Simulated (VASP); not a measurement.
## Hf3H4: relaxation of cell and atoms with PBE

Crystal: Hf3H4.

```xyz
7
Lattice="3.4100 0.0000 0.0000 0.0000 3.4100 0.0000 0.0000 0.0000 7.5742" Properties=species:S:1:pos:R:3 pbc="T T T"
Hf    0.0000    0.0000    1.3298
Hf    0.0000    0.0000    6.2443
Hf    0.0000    0.0000    3.7871
H     2.6511    1.7050    3.7871
H     0.7589    1.7050    3.7871
H     1.7050    2.6511    3.7871
H     1.7050    0.7589    3.7871
```

The cell was generated, and may not be a known phase.

```json
{
  "Program": "VASP 6.6.1",
  "Task": "relaxation of cell and atoms",
  "Functional": "PBE",
  "Potentials or basis": "VASP PAW PBE potentials, release 64 (Hf_pv, H)",
  "Cutoff": "500 eV",
  "k mesh": "5 × 5 × 2",
  "Occupations": "gaussian, width 0.2 eV",
  "Spin": "no spin polarisation",
  "Dipole correction": "no",
  "Further INCAR settings": "ALGO = Normal; EDIFF = 1e-07; IBRION = 2; EDIFFG = -0.08; NSW = 36; ISIF = 3"
}
```

```yaml
Relaxed_volume: 14.75 Å³/atom
Relaxed_cell: a = 3.466 Å, b = 3.466 Å, c = 8.596 Å, α = 90.00°, β = 90.00°, γ = 90.00°
Space_group_after_relaxing_to_0.1_Å: P4/mmm (No. 123)
Energy_gained_by_relaxing: 228.1 meV/atom
Ionic_steps: 7
Pressure_after_relaxing: -0.1 GPa
Largest_force_after_relaxing: 0.018 eV/Å
Band_gap_on_the_k_mesh: zero (bands 17 and 18 overlap by 0.62 eV)
```

Forces in eV/Å, atoms in the order of the input:
```
Hf   0.000  0.000  0.018
Hf   0.000  0.000 -0.018
Hf   0.000  0.000  0.000
H    0.016  0.000  0.000
H   -0.016  0.000  0.000
H    0.000  0.016  0.000
H    0.000 -0.016  0.000
```

Step by step:
```csv
step,energy change (eV),largest force (eV/Å),pressure (GPa),volume (Å³)
1,0.0000,2.9659,16.38,88.08
2,-1.5414,0.3839,-1.03,105.11
3,-1.5420,0.3922,-0.67,104.48
4,-1.5713,0.2947,-0.20,103.64
5,-1.5927,0.1335,0.77,102.10
6,-1.5928,0.1240,0.70,102.20
7,-1.5967,0.0177,-0.08,103.25
```

Final structure:
```yaml
crystal:
  lattice:
    - [3.46583, 0.00000, 0.00000]
    - [0.00000, 3.46583, 0.00000]
    - [0.00000, 0.00000, 8.59556]
  atoms:
    - { symbol: Hf, position: [0.00000, 0.00000, 0.15649] }
    - { symbol: Hf, position: [0.00000, 0.00000, 0.84351] }
    - { symbol: Hf, position: [0.00000, 0.00000, 0.50000] }
    - { symbol: H, position: [0.75115, 0.50000, 0.50000] }
    - { symbol: H, position: [0.24885, 0.50000, 0.50000] }
    - { symbol: H, position: [0.50000, 0.75115, 0.50000] }
    - { symbol: H, position: [0.50000, 0.24885, 0.50000] }
```

Levels at points of the mesh, in eV from the Fermi level:
```
           k point  band 14  band 15  band 16  band 17  band 18  band 19  band 20  band 21
(0.00, 0.00, 0.00)    -1.50    -0.63     0.17     0.19     0.19     0.76     0.81     1.61
(0.00, 0.00, 0.50)    -0.69    -0.56    -0.45     0.23     0.23     0.25     0.36     1.03
```

Wall time 3.2 min on 1 thread of Intel Xeon 8481C, on a shared host, peak memory 0.21 GiB.

Caveat: the k points lie up to 0.37 Å⁻¹ apart in the final cell, too coarse for converged energies and pressures of a metal; the volume moved by over 15 % at a fixed basis, so the end points are rough; spin-orbit coupling is left out, which moves the levels of the heavy elements.
